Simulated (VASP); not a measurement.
Al16HRu16 (a cell with a defect): single point with PBE

The system is Al16HRu16 (a cell with a defect).

```xyz
33
Lattice="0.0000 6.0069 6.0069 6.0069 0.0000 6.0069 6.0069 6.0069 0.0000" Properties=species:S:1:pos:R:3 pbc="T T T"
Al   -0.0025    0.0047    0.0059
Al    2.9838    3.0180    3.0113
Al    2.9841    3.0183   -0.0054
Al    6.0047    6.0113    3.0009
Al    2.9996   -0.0117    3.0213
Al    6.0044    2.9969    6.0160
Al    6.0042    3.0081    3.0060
Al    9.0088    5.9956    5.9923
Al   -0.0022    2.9967    2.9966
Al    3.0003    5.9952    5.9919
Al    3.0023    5.9951    3.0214
Al    6.0042    9.0142    6.0075
Al    3.0175    3.0178    6.0015
Al    6.0050    5.9599    9.1109
Al    6.0042    5.9592    5.9079
Al    9.0246    9.0248    9.0184
Ru    1.5167    1.4958    1.5028
Ru    4.5027    4.4901    4.4933
Ru    4.5010    4.5101    1.5032
Ru    7.5074    7.5131    4.5061
Ru    4.5014    1.5060    4.5067
Ru    7.4962    4.5183    7.5098
Ru    7.5061    4.4904    4.4933
Ru   10.4928    7.5027    7.5101
Ru    1.4986    4.4908    4.5196
Ru    4.4454    7.5223    7.5103
Ru    4.5013    7.5133    4.5060
Ru    7.5079   10.5170    7.5099
Ru    4.5126    4.5181    7.5103
Ru    7.5075    7.5130   10.5140
Ru    7.5626    7.5226    7.5107
Ru   10.5101   10.4977   10.5263
H     6.0036    6.8985    7.5097
```

```
Program                : VASP 6.6.1
Task                   : single point
Functional             : PBE
Potentials or basis    : VASP PAW PBE potentials, release 64 (Al, Ru_pv, H)
Cutoff                 : 520 eV
k mesh                 : 2 × 2 × 2
Occupations            : methfessel-paxton, width 0.1 eV
Spin                   : no spin polarisation
Dipole correction      : no
Further INCAR settings : LREAL = Auto; ALGO = Normal; EDIFF = 1e-07; NBANDS = 158
```

The pressure is 1.2 GPa. The largest force is 0.013 eV/Å. The band gap on the k mesh is zero (an odd number of electrons rules out a gap without spin polarisation).

Forces on the atoms (eV/Å):
```
Al  -0.001  0.002  0.001
Al   0.005 -0.001  0.002
Al   0.008 -0.003  0.000
Al  -0.003  0.005 -0.007
Al   0.002  0.002 -0.002
Al  -0.001 -0.003  0.003
Al   0.000  0.005  0.006
Al   0.002  0.000 -0.001
Al  -0.001 -0.002 -0.001
Al  -0.001  0.000  0.001
Al  -0.001  0.003 -0.004
Al  -0.001  0.011 -0.007
Al  -0.002 -0.002  0.003
Al  -0.004 -0.008  0.004
Al   0.002 -0.003  0.005
Al  -0.001  0.000  0.000
Ru   0.002  0.000  0.001
Ru  -0.005  0.001  0.003
Ru  -0.004 -0.005 -0.002
Ru   0.005  0.002  0.008
Ru  -0.005  0.005 -0.003
Ru   0.007  0.003  0.000
Ru   0.001  0.001  0.004
Ru  -0.011  0.001  0.000
Ru   0.006 -0.005  0.002
Ru   0.001  0.005 -0.004
Ru  -0.003  0.000  0.007
Ru   0.004 -0.006 -0.001
Ru  -0.007  0.001 -0.004
Ru   0.004  0.004 -0.006
Ru   0.000 -0.001 -0.007
Ru  -0.007 -0.004  0.001
H    0.005 -0.005 -0.002
```

Stress tensor (GPa, compression positive):
```
1.31 0.00 0.00
0.00 0.82 0.00
0.00 0.00 1.43
```

Levels at points of the mesh, in eV from the Fermi level:
```
           k point  band 134  band 135  band 136  band 137  band 138  band 139
(0.00, 0.00, 0.00)     -1.18     -1.18      0.10      0.12      0.12      0.35
(0.50, 0.00, 0.00)     -0.29     -0.29     -0.28     -0.26     -0.26      0.01
(0.00, 0.50, 0.00)     -0.29     -0.29     -0.28     -0.26     -0.25      0.01
(0.00, 0.00, 0.50)     -0.29     -0.29     -0.28     -0.26     -0.25      0.01
(0.50, 0.50, 0.50)     -0.29     -0.29     -0.28     -0.26     -0.26      0.01
(0.50, 0.50, 0.00)     -0.49      0.19      0.25      0.61      0.62      0.64
(0.00, 0.50, 0.50)     -0.51      0.24      0.24      0.29      0.56      0.62
(0.50, 0.00, 0.50)     -0.50      0.23      0.26      0.60      0.60      0.62
```

Run time: 4.8 min on 1 × NVIDIA H100 80GB with 1 thread of AMD EPYC 7R13 Processor (Zen 3), with other jobs on the host, peak memory 1.7 GiB.

Caveat: the k points lie up to 0.45 Å⁻¹ apart, too coarse for converged energies and pressures of a metal.
